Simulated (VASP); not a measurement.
A run of VASP 6.6.1 is set up as follows.

Contents of INCAR:

```
PREC = Accurate
ENCUT = 500
EDIFF = 1E-6
ISMEAR = 0
SIGMA = 0.01
LREAL = False
LASPH = True
NELM = 120
ALGO = Normal
ISIF = 2
LWAVE = False
LCHARG = False
GGA = CA
NBANDS = 16
GGA_COMPAT = False
```

KPOINTS

```
Automatic mesh
0
Gamma
  6 6 6
```

Contents of POSCAR:

```
GaP
1.0
    0.0000000000      2.6959468866      2.6959468866
    2.6959468866      0.0000000000      2.6959468866
    2.6959468866      2.6959468866      0.0000000000
Ga P
1 1
Direct
    0.0000000000      0.0000000000      0.0000000000
    0.2500000000      0.2500000000      0.2500000000
```

Potentials or basis: VASP PAW LDA potentials, release 64 (Ga_d, P).

Launch:

```console
$ cat potpaw_LDA.64/Ga_d/POTCAR potpaw_LDA.64/P/POTCAR > POTCAR
$ mpirun -np 1 vasp_std > vasp.out
```

(1) Estimate the band gap on the k mesh.

(2) Predict the pressure.

## Answers

(1) 1.42 eV (least direct gap 1.90 eV).

(2) 0.1 GPa.

**Measured values to compare with.**

“Stacking defects in GaP nanowires: Electronic structure and optical properties”, 2018, arxiv:1810.01194 quotes, for a bulk crystal of GaP at 10 K: band gap 2.34 eV (indirect).

A measured gap of GaP is 2.34 eV (indirect; 10 K; quoted in “Stacking defects in GaP nanowires: Electronic structure and optical properties”, 2018, arxiv:1810.01194); the calculated 1.42 eV misses it by -0.92 eV. Spin-orbit coupling on Ga is left out. The value is that of LDA on a finite k mesh, which can miss the band edges, without temperature or zero-point motion. Semilocal functionals fall short of measured gaps as a rule.

The LDA single point behind this (2 atoms in its input) took 8.2 s of wall time on one MPI rank of Intel Xeon 8481C. The host was shared with other jobs, which can slow a run.
